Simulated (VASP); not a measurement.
# ScNb (P1) in VASP: single point with RPBE+D4

Aim: the single point of ScNb with RPBE+D4.

Everything below comes from runs of VASP 6.6.1. Logs are shortened: lines on timing, memory, paths and dates and some standing lists are left out, and cuts for length are marked.

### 1 The cell of the first run

The typed cell holds 2 atoms: a = 3.132 Å, b = 3.024 Å, c = 5.138 Å, α = 90.37°, β = 89.78°, γ = 121.97°.

### 2 Single point, RPBE+D4 (the cell strained at random)

File INCAR:

```
SYSTEM = ScNb
PREC = Accurate ; ENCUT = 500
EDIFF = 1E-6 ; ISMEAR = 1
SIGMA = 0.1 ; LREAL = .False.
LASPH = .True. ; NELM = 120
ALGO = Normal ; ISIF = 2
LWAVE = .False. ; LCHARG = .False.
GGA = RP ; IVDW = 13
NBANDS = 19 ; GGA_COMPAT = .False.
```

File KPOINTS:

```
Automatic mesh
0
Gamma
  10 10 5
  0 0 0
```

File POSCAR:

```
ScNb
1.0
    3.1322810000     -0.0208540000      0.0058880000
   -1.5842000000      2.5759950000     -0.0099410000
    0.0097410000     -0.0133690000      5.1374860000
Nb Sc
1 1
Direct
    0.3412372624      0.6888763393      0.5002700381
   -0.0079039291     -0.0222096726     -0.0002700381
```

Potentials or basis: VASP PAW PBE potentials, release 64 (Nb_sv, Sc_sv).

Run with:

```console
$ cat potpaw_PBE.64/Nb_sv/POTCAR potpaw_PBE.64/Sc_sv/POTCAR > POTCAR
$ mpirun -np 1 vasp_std > vasp.out
```

OUTCAR:

```text
SYSTEM = ScNb
   PREC = Accurate
   ENCUT = 500
   EDIFF = 1E-6
   ISMEAR = 1
   LREAL = .False.
   LASPH = .True.
   NELM = 120
   ISIF = 2
   GGA = RP
   IVDW = 13

 ion  position               nearest neighbor table
   1  0.341  0.689  0.500-   2 3.08   2 3.10   2 3.10   2 3.10   2 3.15   2 3.16
   2  0.992  0.978  1.000-   1 3.08   1 3.10   1 3.10   1 3.10   1 3.15   1 3.16

  LATTYP: Found a triclinic cell.
 ALAT       =     3.0241591730
 B/A-ratio  =     0.9878867775
 C/A-ratio  =     1.6988234863
 COS(alpha) =     0.0025997437
 COS(beta)  =     0.0064970170
 COS(gamma) =     0.4570793571

  Lattice vectors:

 A1 = (  -1.5842000000,   2.5759950000,  -0.0099410000)
 A2 = (   1.5480810000,   2.5551410000,  -0.0040530000)
 A3 = (  -0.0097410000,   0.0133690000,  -5.1374860000)

Analysis of symmetry for initial positions (statically):
=====================================================================
 Subroutine PRICEL returns:
 Original cell was already a primitive cell.

 Routine SETGRP: Setting up the symmetry group for a
 triclinic supercell.

 Subroutine GETGRP returns: Found  1 space group operations
 (whereof  1 operations were pure point group operations)
 out of a pool of  2 trial point group operations.

The static configuration has the point symmetry C_1 .

Analysis of symmetry for dynamics (positions and initial velocities):
=====================================================================
 Subroutine PRICEL returns:
 Original cell was already a primitive cell.

 Routine SETGRP: Setting up the symmetry group for a
 triclinic supercell.

 Subroutine GETGRP returns: Found  1 space group operations
 (whereof  1 operations were pure point group operations)
 out of a pool of  2 trial point group operations.

The dynamic configuration has the point symmetry C_1 .

 Subroutine INISYM returns: Found  1 space group operations
 (whereof  1 operations are pure point group operations),
 and found     1 'primitive' translations

----------------------------------------------------------------------------------------

                                     Primitive cell

  volume of cell :      41.2829

  direct lattice vectors                    reciprocal lattice vectors
     3.132281000 -0.020854000  0.005888000     0.320568882  0.197144901 -0.000094800
    -1.584200000  2.575995000 -0.009941000     0.002593289  0.389798242  0.001009434
     0.009741000 -0.013369000  5.137486000    -0.000362381  0.000528312  0.194649794

  length of vectors
     3.132355954  3.024159173  5.137512629     0.376338317  0.389808175  0.194650849

  position of ions in fractional coordinates (direct lattice)
     0.341237262  0.688876339  0.500270038
     0.992096071  0.977790327  0.999729962

  ion indices of the primitive-cell ions
   primitive index   ion index
                 1           1
                 2           2

----------------------------------------------------------------------------------------

 KPOINTS: Automatic mesh

Automatic generation of k-mesh.
 Grid dimensions read from file:
 generate k-points for:   10   10    5

 Generating k-lattice:

  Cartesian coordinates                     Fractional coordinates (reciprocal lattice)
     0.032056888  0.019714490 -0.000009480     0.100000000 -0.000000000 -0.000000000
     0.000259329  0.038979824  0.000100943    -0.000000000  0.100000000 -0.000000000
    -0.000072476  0.000105662  0.038929959     0.000000000 -0.000000000  0.200000000

  Length of vectors
     0.037633832  0.038980818  0.038930170

  Shift w.r.t. Gamma in fractional coordinates (k-lattice)
     0.000000000  0.000000000  0.000000000

 Subroutine IBZKPT returns following result:
 ===========================================

 Found    252 irreducible k-points:

 Following reciprocal coordinates:
            Coordinates               Weight
  0.000000  0.000000  0.000000      1.000000
  0.100000 -0.000000  0.000000      2.000000
  0.200000 -0.000000  0.000000      2.000000
  0.300000  0.000000  0.000000      2.000000
  0.400000 -0.000000  0.000000      2.000000
  0.500000 -0.000000  0.000000      1.000000
[... 16 lines left out ...]
 -0.400000  0.200000 -0.000000      2.000000
 -0.300000  0.200000 -0.000000      2.000000
 [... further k-points ...]
   k-points           NKPTS =    252   k-points in BZ     NKDIM =    252   number of bands    NBANDS=     19
   number of dos      NEDOS =    301   number of ions     NIONS =      2
   total plane-waves  NPLWV =  23040
   dimension x,y,z NGX =    24 NGY =   24 NGZ =   40
   dimension x,y,z NGXF=    48 NGYF=   48 NGZF=   80
   ions per type =               1   1
   NGX,Y,Z   is equivalent  to a cutoff of  12.74, 13.19, 12.94 a.u.
   NGXF,Y,Z  is equivalent  to a cutoff of  25.48, 26.39, 25.89 a.u.
 SYSTEM =  ScNb
   PREC   = accura    normal or accurate (medium, high low for compatibility)
   ISTART =      0    job   : 0-new  1-cont  2-samecut
   ICHARG =      2    charge: 1-file 2-atom 10-const
   ISPIN  =      1    spin polarized calculation?
   LNONCOLLINEAR =      F non collinear calculations
   LSORBIT =      F    spin-orbit coupling
   LASPH  =      T    aspherical Exc in radial PAW
   ENCUT  =  500.0 eV  36.75 Ry    6.06 a.u.   5.71  5.51  9.37*2*pi/ulx,y,z
   NELM   =    120;   NELMIN=  2; NELMDL= -5     # of ELM steps
   EDIFF  = 0.1E-05   stopping-criterion for ELM
   LREAL  =      F    real-space projection
[... 7 lines left out ...]
   TEBEG  =    0.0;   TEEND  =   0.0 temperature during run
   PSTRESS=    0.0 pullay stress
   NELECT =      24.0000    total number of electrons
   NUPDOWN=      -1.0000    fix difference up-down
   EMIN   =  10.00;   EMAX   =-10.00  energy-range for DOS
   EFERMI =   0.00;   METHOD = LEGACY
   ISMEAR =     1;   SIGMA  =   0.10  broadening in eV -4-tet -1-fermi 0-gaus
   EFERMI_NEDOS =   21; number of points for ismear=-14 and -15
   IALGO  =     38    algorithm
   IMIX   =      4    mixing-type and parameters
     AMIX     =   0.40;   BMIX     =  1.00
     AMIX_MAG =   1.60;   BMIX_MAG =  1.00
  volume/ion in A,a.u.               =      20.64       139.30
  Fermi-wavevector in a.u.,A,eV,Ry     =   1.366329  2.581987 25.400101  1.866855
  Thomas-Fermi vector in A             =   2.492479
   LORBIT       =      0    0 simple, 1 ext, 2 COOP (PROOUT), +10 PAW based schemes
   GGA     = RP    functional components
   LHFCALC =     F    Hartree Fock is set to
   AEXX    =    0.0000 exact exchange contribution
   IVDW    =    13    specifies the selected vdW correction
   LEPSILON=     F    determine dielectric tensor
   LRPA    =     F    only Hartree local field effects (RPA)
 non-spin polarized calculation
 Methfessel and Paxton  Order N= 1 SIGMA  =   0.10
  energy-cutoff  :      500.00
  volume of cell :       41.28
 maximum number of plane-waves:      1066
   NGX = 11   NGY = 11   NGZ = 19

 number of electron      23.9999999 magnetization

 Free energy of the ion-electron system (eV)
  ---------------------------------------------------
  ext. energy  EPLUGINS =         0.00000000
  ---------------------------------------------------
  free energy    TOTEN  =       -15.19521030 eV

  energy without entropy =      -15.19601813  energy(sigma->0) =      -15.19547957

 E-fermi :   7.2983     XC(G=0): -11.1138

 val. band max:        7.2972818649   @ k =   0.2000   0.4000   0.2000
 cond. band min:       7.2990705848   @ k =   0.4000   0.2000   0.0000
 fundamental gap:      0.0017887199
 Fermi energy:         7.2982535675

 k-point     1 :       0.0000    0.0000    0.0000
  band No.  band energies     occupation
      1     -47.4111      2.00000
      2     -41.8759      2.00000
      3     -23.5665      2.00000
      4     -23.0624      2.00000
      5     -22.9579      2.00000
      6     -20.4148      2.00000
[... 11 lines left out ...]
     18       9.9313      0.00000
     19      11.3881      0.00000

 k-point     2 :       0.1000   -0.0000    0.0000
  band No.  band energies     occupation
      1     -47.4019      2.00000
      2     -41.8674      2.00000
      3     -23.5532      2.00000
      4     -23.1114      2.00000
      5     -22.9971      2.00000
      6     -20.4103      2.00000
[... 11 lines left out ...]
     18       9.8139      0.00000
     19      11.5077      0.00000

 k-point     3 :       0.2000   -0.0000    0.0000
  band No.  band energies     occupation
      1     -47.3779      2.00000
      2     -41.8452      2.00000
      3     -23.5180      2.00000
      4     -23.2815      2.00000
      5     -23.0544      2.00000
      6     -20.3986      2.00000
[... 11 lines left out ...]
     18      10.2528      0.00000
     19      11.6486      0.00000

 k-point     4 :       0.3000    0.0000    0.0000
  band No.  band energies     occupation
      1     -47.3479      2.00000
      2     -41.8175      2.00000
      3     -23.5054      2.00000
      4     -23.4741      2.00000
      5     -23.1049      2.00000
      6     -20.5467      2.00000
[... 11 lines left out ...]
     18      10.9858      0.00000
     19      11.7319      0.00000

 k-point     5 :       0.4000   -0.0000    0.0000
  band No.  band energies     occupation
      1     -47.3236      2.00000
      2     -41.7950      2.00000
      3     -23.6846      2.00000
      4     -23.4383      2.00000
      5     -23.1427      2.00000
      6     -20.6902      2.00000
[... 11 lines left out ...]
     18      11.7454      0.00000
     19      11.7638      0.00000
[... 334 lines left out ...]
      2     -41.7779      2.00000
      3     -23.6654      2.00000
      4     -23.4123      2.00000
      5     -23.3339      2.00000
      6     -20.6748      2.00000
[... 11 lines left out ...]
     18      11.4779      0.00000
     19      13.3100      0.00000

 k-point    22 :       0.5000    0.2000    0.0000
  band No.  band energies     occupation
      1     -47.3171      2.00000
      2     -41.7890      2.00000
      3     -23.5928      2.00000
      4     -23.4274      2.00000
      5     -23.3085      2.00000
      6     -20.6045      2.00000
[... 11 lines left out ...]
     18      11.4559      0.00000
     19      12.5424      0.00000

 k-point    23 :      -0.4000    0.2000   -0.0000
  band No.  band energies     occupation
      1     -47.3397      2.00000
      2     -41.8097      2.00000
      3     -23.4957      2.00000
      4     -23.4588      2.00000
      5     -23.2071      2.00000
      6     -20.5175      2.00000
[... 11 lines left out ...]
     18      11.4183      0.00000
     19      11.7037      0.00000

 k-point    24 :      -0.3000    0.2000   -0.0000
  band No.  band energies     occupation
      1     -47.3639      2.00000
      2     -41.8321      2.00000
      3     -23.4943      2.00000
      4     -23.3941      2.00000
      5     -23.0844      2.00000
      6     -20.4364      2.00000
[... 11 lines left out ...]
     18      10.9217      0.00000
     19      11.5477      0.00000

 [... further k-points ...]

------------------------ aborting loop because EDIFF is reached ----------------------------------------

  DFT-D4 for vdW energy calculation

  Edisp (eV):   -1.07450

  FORCE on cell =-STRESS in cart. coord.  units (eV):
  Direction    XX          YY          ZZ          XY          YZ          ZX
  --------------------------------------------------------------------------------------
  -------------------------------------------------------------------------------------
  Total      -0.44566    -0.01889    -0.96646     0.06205     0.03704    -0.03056
  in kB     -17.29584    -0.73323   -37.50792     2.40810     1.43762    -1.18605
  external pressure =      -18.51 kB  Pullay stress =        0.00 kB

 VOLUME and BASIS-vectors are now :
 -----------------------------------------------------------------------------
  energy-cutoff  :      500.00
  volume of cell :       41.28
      direct lattice vectors                 reciprocal lattice vectors
     3.132281000 -0.020854000  0.005888000     0.320568882  0.197144901 -0.000094800
    -1.584200000  2.575995000 -0.009941000     0.002593289  0.389798242  0.001009434
     0.009741000 -0.013369000  5.137486000    -0.000362381  0.000528312  0.194649794

 POSITION                                       TOTAL-FORCE (eV/Angst)
 -----------------------------------------------------------------------------------
     -0.01759      1.76074      2.56529        -0.005252      0.015582     -0.006102
      1.56825      2.48473      5.13222         0.005252     -0.015582      0.006102
 -----------------------------------------------------------------------------------
    total drift:                               -0.000259      0.000472     -0.000081

  FREE ENERGIE OF THE ION-ELECTRON SYSTEM (eV)
  ---------------------------------------------------
  free  energy   TOTEN  =       -16.2697086980 eV

  energy  without entropy=      -16.2705165243  energy(sigma->0) =      -16.26997797
```

Wall time 4.4 min (1 thread of Intel Xeon 8481C, shared host); peak memory 0.31 GiB.

What came out:

```
Free energy                : -16.2697 eV
Pressure                   : -1.9 GPa
Largest force              : 0.018 eV/Å
Band gap on the k mesh     : zero (bands 12 and 13 overlap by 0.97 eV)
Dispersion energy per atom : -0.537 eV
```

Forces on the atoms (eV/Å):
```
Nb  -0.005  0.016 -0.006
Sc   0.005 -0.016  0.006
```

Levels at points of the mesh, in eV from the Fermi level:
| k point | band 9 | band 10 | band 11 | band 12 | band 13 | band 14 | band 15 | band 16 |
| --- | --- | --- | --- | --- | --- | --- | --- | --- |
| (0.00, 0.00, 0.00) | -5.65 | -2.85 | 0.16 | 0.63 | 0.86 | 1.20 | 1.79 | 2.08 |
| (0.50, 0.00, 0.00) | -2.71 | -2.00 | -1.68 | -0.20 | 0.66 | 1.18 | 1.41 | 4.41 |
| (0.00, 0.50, 0.00) | -2.80 | -2.18 | -1.80 | 0.24 | 0.61 | 1.26 | 1.83 | 4.45 |
| (0.50, 0.50, 0.00) | -2.70 | -1.96 | -1.67 | -0.32 | 0.58 | 1.28 | 1.33 | 4.41 |

Caveat: the cell differs from its parent crystal (the cell strained at random); the PAW data sets were made with another functional, which shifts forces and pressure a little.
